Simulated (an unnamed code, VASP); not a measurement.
# Si3N4: VASP beside the unnamed code

```
Si N
1.0
    -3.25310    3.25310    3.25310
     3.25310   -3.25310    3.25310
     3.25310    3.25310   -3.25310
Si N
6 8
Direct
  0.25000 0.12500 0.87500
  0.87500 0.25000 0.12500
  0.75000 0.37500 0.62500
  0.62500 0.75000 0.37500
  0.12500 0.87500 0.25000
  0.37500 0.62500 0.75000
  0.56450 0.56450 0.56450
  0.43550 0.50000 0.00000
  0.50000 0.00000 0.93550
  0.00000 0.43550 0.50000
  0.93550 0.50000 0.00000
  0.06450 0.06450 0.06450
  0.00000 0.93550 0.50000
  0.50000 0.00000 0.43550
```

Alike in both runs: functional r2SCAN; k mesh 6 × 6 × 6; occupations gaussian, width 0.02 eV; no spin polarisation.

The unnamed code relaxed the structure, and its values are those at the end. VASP's run is a single point on that final structure, the one shown.

|  | VASP | unnamed code |
| --- | --- | --- |
| version | VASP 6.6.1 | unnamed code |
| potentials or method | VASP PAW PBE potentials, release 64 (Si, N) | scalar-relativistic, plane waves, PAW |
| plane-wave cutoff (eV) | 520 | 500 |
| valence electrons in the cell | 64 | 64 |

|  | VASP | unnamed code | unnamed code less VASP |
| --- | --- | --- | --- |
| gap on the k mesh at the Fermi level (eV) | 4.62 | 4.62 | -0.001 |
| least direct gap on the mesh (eV) | 4.82 | 4.82 | -0.001 |
| pressure (GPa) | -7.8 | -7.6 | +0.16 |

VASP's potentials were made for PBE, not for r2SCAN. The unnamed code's warnings: stress scf threshold loose.

Run times:

- unnamed code: 34 s of wall time on 4 threads of an Intel Xeon at 2.5 GHz (Skylake/Cascade Lake), started by `dft run input.yaml --threads 4 --pin off --max-ram 10240MiB --backend cpu --events-out ev --progress --plain --runs-dir out`.

Each run was timed once on a shared host, so it is rough. The unnamed code's time covers its whole relaxation, of 3 steps. The unnamed code was a development build. These times show the scale of the cost.
